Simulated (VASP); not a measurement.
# C: single point with PBE

The system is C.

```
CELL_PARAMETERS angstrom
2.47013 0.13863 0.13863
-1.11501 2.06988 0.05074
0.68360 0.68360 12.18053
ATOMIC_POSITIONS crystal
C 0.00000 0.00000 0.18686
C 0.00000 0.00000 0.68686
C 0.00000 0.00000 0.31314
C 0.00000 0.00000 0.81314
C 0.33333 0.66667 0.52077
C 0.66667 0.33333 0.02077
C 0.33333 0.66667 0.97923
C 0.66667 0.33333 0.47923
C 0.33333 0.66667 0.64510
C 0.66667 0.33333 0.14510
C 0.33333 0.66667 0.85490
C 0.66667 0.33333 0.35490
```

```yaml
Program: VASP 6.6.1
Task: single point
Functional: PBE
Potentials_or_basis: VASP PAW PBE potentials, release 64 (C)
Cutoff: 520 eV
k_mesh: 12 × 12 × 2
Occupations: gaussian, width 0.05 eV
Spin: no spin polarisation
Dipole_correction: no
Further_INCAR_settings: ALGO = Normal; EDIFF = 1e-06; NBANDS = 36
```

* Pressure: 42.6 GPa
* Largest force: 1.112 eV/Å
* Band gap on the k mesh: 2.09 eV (least direct gap 2.32 eV)

Forces on the atoms (eV/Å):
```
C   -0.062 -0.505  0.150
C   -0.654  0.054  0.898
C    0.654 -0.054 -0.898
C    0.062  0.505 -0.150
C   -0.667  0.214  0.740
C    0.280 -0.330  0.140
C   -0.280  0.330 -0.140
C    0.667 -0.214 -0.740
C    0.630 -0.213 -0.672
C   -0.247  0.315 -0.058
C    0.247 -0.315  0.058
C   -0.630  0.213  0.672
```

Stress tensor (GPa, compression positive):
```
 41.66 -67.84 -59.01
-67.84  45.58 -58.20
-59.01 -58.20  40.69
```

Levels at points of the mesh, in eV from the valence-band top:
```
           k point  band 22  band 23  band 24  band 25  band 26  band 27
(0.00, 0.00, 0.00)    -1.04    -0.25     0.00     2.32     3.76     4.41
(0.50, 0.00, 0.00)    -3.80    -3.08    -2.50     2.36     4.40     6.25
(0.00, 0.50, 0.00)    -4.75    -4.19    -2.78     3.47     4.02     4.78
(0.50, 0.50, 0.00)    -5.62    -5.15    -3.59     2.16     2.93     3.02
(0.00, 0.00, 0.50)    -1.18    -0.84    -0.30     2.42     3.63     4.60
(0.50, 0.00, 0.50)    -3.56    -2.73    -2.73     2.09     5.23     5.99
(0.00, 0.50, 0.50)    -4.93    -4.04    -2.75     3.27     4.11     4.43
(0.50, 0.50, 0.50)    -5.64    -4.66    -3.62     2.32     2.43     3.74
```

It took 8.4 min on 1 thread of AMD EPYC 7R13, with other jobs on the host, peak memory 0.32 GiB.

Caveat: the cell stands under pressure; forces of over 1 eV/Å act on the atoms, so gaps and moduli don't describe the material at rest. A k mesh can miss the band edges.
